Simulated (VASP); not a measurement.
# Ir (Pm-3m) in VASP: a series of runs, part 2 of 2

VASP 6.6.1. Earlier steps stand in the parts before.

### Step 4. Relaxation of cell and atoms, PBE

This run uses another cell than the first one, of 16.62 Å³/atom, 0.924 times its volume.

Contents of INCAR:

```
PREC = Accurate
ENCUT = 500
EDIFF = 1E-7
ISMEAR = -1
SIGMA = 0.05
LREAL = False
LASPH = True
NELM = 120
ALGO = Normal
ISIF = 3
LWAVE = False
LCHARG = False
GGA = PE
IBRION = 2
NSW = 100
EDIFFG = -0.005
GGA_COMPAT = False
NELMIN = 4
```

Contents of KPOINTS:

```
regular mesh
0
Gamma
  14 14 14
```

Contents of POSCAR:

```
Ir
1.0
    2.5518244220      0.0000000000      0.0000000000
    0.0000000000      2.5518244220      0.0000000000
    0.0000000000      0.0000000000      2.5518244220
Ir
1
Direct
    0.0000000000      0.0000000000      0.0000000000
```

Potentials or basis: VASP PAW PBE potentials, release 64 (Ir).

Launch:

```bash
$ cat potpaw_PBE.64/Ir/POTCAR > POTCAR
$ mpirun -np 1 vasp_std > vasp.out
```

OUTCAR:

```text
PREC = Accurate
   ENCUT = 500
   EDIFF = 1E-7
   ISMEAR = -1
   LREAL = False
   LASPH = True
   NELM = 120
   ISIF = 3
   GGA = PE
   IBRION = 2
   NSW = 100
   EDIFFG = -0.005
   NELMIN = 4

 ion  position               nearest neighbor table
   1  0.000  0.000  0.000-

  LATTYP: Found a simple cubic cell.
 ALAT       =     2.5518244220

  Lattice vectors:

 A1 = (   2.5518244220,   0.0000000000,   0.0000000000)
 A2 = (   0.0000000000,   2.5518244220,   0.0000000000)
 A3 = (   0.0000000000,   0.0000000000,   2.5518244220)

Analysis of symmetry for initial positions (statically):
=====================================================================
 Subroutine PRICEL returns:
 Original cell was already a primitive cell.

 Routine SETGRP: Setting up the symmetry group for a
 simple cubic supercell.

 Subroutine GETGRP returns: Found 48 space group operations
 (whereof 48 operations were pure point group operations)
 out of a pool of 48 trial point group operations.

The static configuration has the point symmetry O_h .

Analysis of symmetry for dynamics (positions and initial velocities):
=====================================================================
 Subroutine PRICEL returns:
 Original cell was already a primitive cell.

 Routine SETGRP: Setting up the symmetry group for a
 simple cubic supercell.

 Subroutine GETGRP returns: Found 48 space group operations
 (whereof 48 operations were pure point group operations)
 out of a pool of 48 trial point group operations.

The dynamic configuration has the point symmetry O_h .

 Subroutine INISYM returns: Found 48 space group operations
 (whereof 48 operations are pure point group operations),
 and found     1 'primitive' translations

----------------------------------------------------------------------------------------

                                     Primitive cell

  volume of cell :      16.6170

  direct lattice vectors                    reciprocal lattice vectors
     2.551824422  0.000000000  0.000000000     0.391876491  0.000000000  0.000000000
     0.000000000  2.551824422  0.000000000     0.000000000  0.391876491  0.000000000
     0.000000000  0.000000000  2.551824422     0.000000000  0.000000000  0.391876491

  length of vectors
     2.551824422  2.551824422  2.551824422     0.391876491  0.391876491  0.391876491

  position of ions in fractional coordinates (direct lattice)
     0.000000000  0.000000000  0.000000000

  ion indices of the primitive-cell ions
   primitive index   ion index
                 1           1

----------------------------------------------------------------------------------------

 KPOINTS: regular mesh

Automatic generation of k-mesh.
 Grid dimensions read from file:
 generate k-points for:   14   14   14

 Generating k-lattice:

  Cartesian coordinates                     Fractional coordinates (reciprocal lattice)
     0.027991178  0.000000000  0.000000000     0.071428571  0.000000000  0.000000000
     0.000000000  0.027991178  0.000000000     0.000000000  0.071428571  0.000000000
     0.000000000  0.000000000  0.027991178     0.000000000  0.000000000  0.071428571

  Length of vectors
     0.027991178  0.027991178  0.027991178

  Shift w.r.t. Gamma in fractional coordinates (k-lattice)
     0.000000000  0.000000000  0.000000000

 Subroutine IBZKPT returns following result:
 ===========================================

 Found    120 irreducible k-points:

 Following reciprocal coordinates:
            Coordinates               Weight
  0.000000  0.000000  0.000000      1.000000
  0.071429  0.000000  0.000000      6.000000
  0.142857  0.000000  0.000000      6.000000
  0.214286  0.000000  0.000000      6.000000
  0.285714  0.000000  0.000000      6.000000
  0.357143  0.000000  0.000000      6.000000
[... 16 lines left out ...]
  0.285714  0.214286  0.000000     24.000000
  0.357143  0.214286  0.000000     24.000000
 [... further k-points ...]
   k-points           NKPTS =    120   k-points in BZ     NKDIM =    120   number of bands    NBANDS=      8
   number of dos      NEDOS =    301   number of ions     NIONS =      1
   total plane-waves  NPLWV =   8000
   dimension x,y,z NGX =    20 NGY =   20 NGZ =   20
   dimension x,y,z NGXF=    40 NGYF=   40 NGZF=   40
   ions per type =               1
   NGX,Y,Z   is equivalent  to a cutoff of  13.03, 13.03, 13.03 a.u.
   NGXF,Y,Z  is equivalent  to a cutoff of  26.06, 26.06, 26.06 a.u.
 SYSTEM =  unknown system
   PREC   = accura    normal or accurate (medium, high low for compatibility)
   ISTART =      0    job   : 0-new  1-cont  2-samecut
   ICHARG =      2    charge: 1-file 2-atom 10-const
   ISPIN  =      1    spin polarized calculation?
   LNONCOLLINEAR =      F non collinear calculations
   LSORBIT =      F    spin-orbit coupling
   LASPH  =      T    aspherical Exc in radial PAW
   ENCUT  =  500.0 eV  36.75 Ry    6.06 a.u.   4.65  4.65  4.65*2*pi/ulx,y,z
   NELM   =    120;   NELMIN=  4; NELMDL= -5     # of ELM steps
   EDIFF  = 0.1E-06   stopping-criterion for ELM
   LREAL  =      F    real-space projection
   EDIFFG = -.5E-02   stopping-criterion for IOM
   NSW    =    100    number of steps for IOM
   IBRION =      2    ionic relax: 0-MD 1-quasi-New 2-CG
   NFREE  =      1    steps in history (QN), initial steepest desc. (CG)
   ISIF   =      3    stress and relaxation
   ISYM   =      2    0-nonsym 1-usesym 2-fastsym
   POTIM  = 0.5000    time-step for ionic-motion
   TEBEG  =    0.0;   TEEND  =   0.0 temperature during run
   PSTRESS=    0.0 pullay stress
   NELECT =       9.0000    total number of electrons
   NUPDOWN=      -1.0000    fix difference up-down
   EMIN   =  10.00;   EMAX   =-10.00  energy-range for DOS
   EFERMI =   0.00;   METHOD = LEGACY
   ISMEAR =    -1;   SIGMA  =   0.05  broadening in eV -4-tet -1-fermi 0-gaus
   EFERMI_NEDOS =   21; number of points for ismear=-14 and -15
   IALGO  =     38    algorithm
   IMIX   =      4    mixing-type and parameters
     AMIX     =   0.40;   BMIX     =  1.00
     AMIX_MAG =   1.60;   BMIX_MAG =  1.00
  volume/ion in A,a.u.               =      16.62       112.14
  Fermi-wavevector in a.u.,A,eV,Ry     =   1.334458  2.521760 24.228954  1.780778
  Thomas-Fermi vector in A             =   2.463238
   LORBIT       =      0    0 simple, 1 ext, 2 COOP (PROOUT), +10 PAW based schemes
   GGA     = PE    functional components
   LHFCALC =     F    Hartree Fock is set to
   AEXX    =    0.0000 exact exchange contribution
   IVDW    =     0    specifies the selected vdW correction
   LEPSILON=     F    determine dielectric tensor
   LRPA    =     F    only Hartree local field effects (RPA)
 conjugate gradient relaxation of ions
 non-spin polarized calculation
  energy-cutoff  :      500.00
  volume of cell :       16.62
 maximum number of plane-waves:       445
 NGX is ok and might be reduce to    20
   NGX =  9   NGY =  9   NGZ =  9

--------------------------------------- Ionic step        1  -------------------------------------------

 number of electron       9.0000001 magnetization

 Free energy of the ion-electron system (eV)
  ---------------------------------------------------
  ext. energy  EPLUGINS =         0.00000000
  ---------------------------------------------------
  free energy    TOTEN  =        -7.86771323 eV

  energy without entropy =       -7.85735897  energy(sigma->0) =       -7.86253610

------------------------ aborting loop because EDIFF is reached ----------------------------------------

  FORCE on cell =-STRESS in cart. coord.  units (eV):
  Direction    XX          YY          ZZ          XY          YZ          ZX
  --------------------------------------------------------------------------------------
  -------------------------------------------------------------------------------------
  Total        0.5925441      0.5925441      0.5925441     -0.0000000      0.0000000     -0.0000000
  in kB       57.1319328     57.1319328     57.1319328     -0.0000000      0.0000000     -0.0000000
  external PRESSURE =      57.1319328 kB  Pullay stress =       0.0000000 kB
[... 92 lines left out ...]
--------------------------------------- Ionic step        4  -------------------------------------------

 number of electron       9.0000000 magnetization

 Free energy of the ion-electron system (eV)
  ---------------------------------------------------
  ext. energy  EPLUGINS =         0.00000000
  ---------------------------------------------------
  free energy    TOTEN  =        -7.87411179 eV

  energy without entropy =       -7.86335950  energy(sigma->0) =       -7.86873564

 E-fermi :   7.4384     XC(G=0): -12.7477

 val. band max:        7.4353180072   @ k =   0.5000   0.0714   0.0000
 cond. band min:       7.4921018008   @ k =   0.2143   0.0000   0.0000
 fundamental gap:      0.0567837936
 Fermi energy:         7.4383534316

 k-point     1 :       0.0000    0.0000    0.0000
  band No.  band energies     occupation
      1      -1.6573      2.00000
      2       1.5018      2.00000
      3       1.5018      2.00000
      4       8.7119      0.00000
      5       8.7119      0.00000
      6       8.7119      0.00000
      7      23.0135      0.00000
      8      23.0135      0.00000
[... 243 lines left out ...]
 k-point    24 :       0.3571    0.2143    0.0000
  band No.  band energies     occupation
      1       1.6328      2.00000
      2       3.0358      2.00000
      3       4.3385      2.00000
      4       6.5900      2.00000
      5       7.1770      1.98932
      6       7.8281      0.00082
      7      15.7723      0.00000
      8      21.9126      0.00000

 [... further k-points ...]
[... 5 lines left out ...]
  --------------------------------------------------------------------------------------
  -------------------------------------------------------------------------------------
  Total       -0.0014937     -0.0014937     -0.0014937      0.0000000      0.0000000     -0.0000000
  in kB       -0.1408877     -0.1408877     -0.1408877      0.0000000      0.0000000     -0.0000000
  external PRESSURE =      -0.1408877 kB  Pullay stress =       0.0000000 kB
[... 16 lines left out ...]
  FREE ENERGIE OF THE ION-ELECTRON SYSTEM (eV)
  ---------------------------------------------------
  free  energy   TOTEN  =        -7.8741117886 eV

  energy  without entropy=       -7.8633594955  energy(sigma->0) =       -7.86873564

 reached required accuracy - stopping structural energy minimisation
```

OSZICAR:

```text
N       E                     dE             d eps       ncg     rms          rms(c)
DAV:   1     0.406556828212E+02    0.40656E+02   -0.43002E+03  1968   0.971E+02
DAV:   2    -0.753683620974E+01   -0.48193E+02   -0.47033E+02  1928   0.198E+02
[... 30 lines left out ...]
   3 F= -.78741075E+01 E0= -.78687276E+01  d E =-.639423E-02
       N       E                     dE             d eps       ncg     rms          rms(c)
DAV:   1    -0.787412447701E+01   -0.16953E-04   -0.44673E-04  2008   0.345E-01    0.271E-02
DAV:   2    -0.787411216242E+01    0.12315E-04   -0.38023E-05  2120   0.819E-02    0.849E-03
DAV:   3    -0.787411158318E+01    0.57924E-06   -0.39680E-06  2488   0.237E-02    0.379E-03
DAV:   4    -0.787411178885E+01   -0.20568E-06   -0.13727E-07  1984   0.383E-03    0.219E-04
DAV:   5    -0.787411178861E+01    0.24454E-09   -0.26701E-09  1000   0.571E-04
   4 F= -.78741118E+01 E0= -.78687356E+01  d E =-.639856E-02
```

Run time: 14 s. Hardware: 1 thread of Intel Xeon 6975P-C (Granite Rapids), shared host; peak memory 0.14 GiB.

What came out:

```yaml
Free_energy: -7.8741 eV
Relaxed_volume: 16.99 Å³/atom
Relaxed_cell: a = 2.571 Å, b = 2.571 Å, c = 2.571 Å, α = 90.00°, β = 90.00°, γ = 90.00°
Space_group_after_relaxing_to_0.05_Å: Pm-3m (No. 221)
Energy_gained_by_relaxing: 6.4 meV/atom
Ionic_steps: 4
Pressure_after_relaxing: 0.0 GPa
```

The path:
| step | energy change (eV) | largest force (eV/Å) | pressure (GPa) | volume (Å³) |
| --- | --- | --- | --- | --- |
| 1 | 0.0000 | 0.0000 | 5.71 | 16.62 |
| 2 | 0.0417 | 0.0000 | -13.17 | 18.08 |
| 3 | -0.0064 | 0.0000 | -0.12 | 16.99 |
| 4 | -0.0064 | 0.0000 | -0.01 | 16.99 |

Final structure:
```yaml
crystal:
  lattice:
    - [2.57060, 0.00000, 0.00000]
    - [0.00000, 2.57060, 0.00000]
    - [0.00000, 0.00000, 2.57060]
  atoms:
    - { symbol: Ir, position: [0.00000, 0.00000, 0.00000] }
```

Caveat: spin-orbit coupling is left out, which moves the levels of the heavy elements.

### Step 5. Summary

```csv
task,cell,cutoff (eV),gap on the mesh (eV),pressure (GPa)
single point,"a = 2.620 Å, 1 atom",520,none,-12.2
single point,"a = 2.570 Å, 1 atom",500,none,0.2
relaxation of cell and atoms,"relaxed from a = 2.552 Å, 1 atom",500,none,0.0
```

Alike in all rows: level PBE; potentials or basis VASP PAW PBE potentials, release 64 (Ir); no spin polarisation; k mesh 14 × 14 × 14; smearing fermi-dirac 0.05 eV.

Caveats: spin-orbit coupling is left out, which moves the levels of the heavy elements.

Total energies depend on the potentials used, so only differences within one code and one set of settings carry meaning.
